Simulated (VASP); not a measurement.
**CuAu3: single point with PBEsol**

The system is CuAu3.

```xyz
4
Lattice="-1.9906 1.9906 4.0821 1.9906 -1.9906 4.0821 1.9906 1.9906 -4.0821" Properties=species:S:1:pos:R:3 pbc="T T T"
Au   -0.0232    0.0055    4.0846
Au    2.0306    0.0488    2.0245
Au   -0.0349    1.9683    2.0080
Cu   -0.0271   -0.0264   -0.0245
```

This cell differs from its parent crystal: atoms moved at random.

```json
{
  "Program": "VASP 6.6.1",
  "Task": "single point",
  "Functional": "PBEsol",
  "Potentials or basis": "VASP PAW PBE potentials, release 64 (Au, Cu)",
  "Cutoff": "520 eV",
  "k mesh": "9 × 9 × 9",
  "Occupations": "fermi-dirac, width 0.05 eV",
  "Spin": "no spin polarisation"
}
```

```yaml
Pressure: -4.1 GPa
Largest_force: 0.771 eV/Å
Band_gap_on_the_k_mesh: zero (bands 22 and 23 overlap by 4.04 eV)
```

Forces in eV/Å, atoms in the order of the input:
```
Au   0.060 -0.007 -0.238
Au  -0.553 -0.529  0.091
Au   0.457  0.441  0.159
Cu   0.036  0.095 -0.012
```

Stress tensor (GPa, compression positive):
```
-3.74  0.40  0.64
 0.40 -4.01 -0.65
 0.64 -0.65 -4.49
```

Levels at points of the mesh, in eV from the Fermi level:
```tsv
k point	band 19	band 20	band 21	band 22	band 23	band 24	band 25	band 26
(0.00, 0.00, 0.00)	-1.44	-1.39	-1.38	0.82	4.97	5.69	5.94	5.96
```

Run time: 27 min on 1 thread of Intel(R) Xeon(R) Platinum 8488C (Sapphire Rapids), on a shared host, peak memory 0.72 GiB.

Caveat: the cell differs from its parent crystal (atoms moved at random); the cell stands under tension; the PAW data sets were made with another functional, which shifts forces and pressure a little; spin-orbit coupling is left out, which moves the levels of the heavy elements.
